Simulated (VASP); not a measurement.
**SiW6: single point with PBE+D3(BJ)**

SiW6, a slab with vacuum:

```
W Si
1.0
     4.46825    0.00000    0.00000
    -2.23413    3.86962    0.00000
     0.00000    0.00000   21.72591
W Si
6 1
Direct
  0.66667 0.33333 0.18411
  0.33333 0.66667 0.22609
  0.00000 0.00000 0.26807
  0.66667 0.33333 0.30709
  0.33333 0.66667 0.34670
  0.00000 0.00000 0.38322
  0.11111 0.22222 0.49829
```

```json
{
 "Program": "VASP 6.6.1",
 "Task": "single point",
 "Functional": "PBE",
 "Dispersion": "D3(BJ)",
 "Potentials or basis": "VASP PAW PBE potentials, release 64 (W_sv, Si)",
 "Cutoff": "520 eV",
 "k mesh": "6 × 6 × 1",
 "Occupations": "gaussian, width 0.1 eV",
 "Spin": "no spin polarisation",
 "Dipole correction": "yes",
 "Further INCAR settings": "ALGO = Normal; EDIFF = 1e-06; NBANDS = 53"
}
```

| Quantity | Value |
| --- | --- |
| Largest force | 2.389 eV/Å |
| Band gap on the k mesh | zero (bands 44 and 45 overlap by 0.34 eV) |
| Dispersion energy per atom | -0.408 eV |

Forces on the atoms (eV/Å):
```
W    0.000  0.096  2.106
W    0.000 -0.062 -0.650
W    0.000  0.142 -2.385
W    0.000 -0.199 -0.285
W    0.000 -0.393  0.894
W    0.000  0.214  1.857
Si   0.000  0.202 -1.538
```

Levels at points of the mesh, in eV from the Fermi level:
```csv
k point,band 41,band 42,band 43,band 44,band 45,band 46,band 47,band 48
"(0.00, 0.00, 0.00)",-1.19,-1.07,-1.06,-0.41,0.78,0.94,1.23,1.61
"(0.50, 0.00, 0.00)",-0.96,-0.76,-0.24,0.05,0.28,0.47,0.62,0.87
"(0.00, 0.50, 0.00)",-1.27,-0.75,-0.22,0.04,0.10,0.29,0.60,1.18
```

It took 25 min on 1 thread of Intel Xeon 8259CL (shared host), peak memory 0.57 GiB.

Caveat: spin-orbit coupling is left out, which moves the levels of the heavy elements.
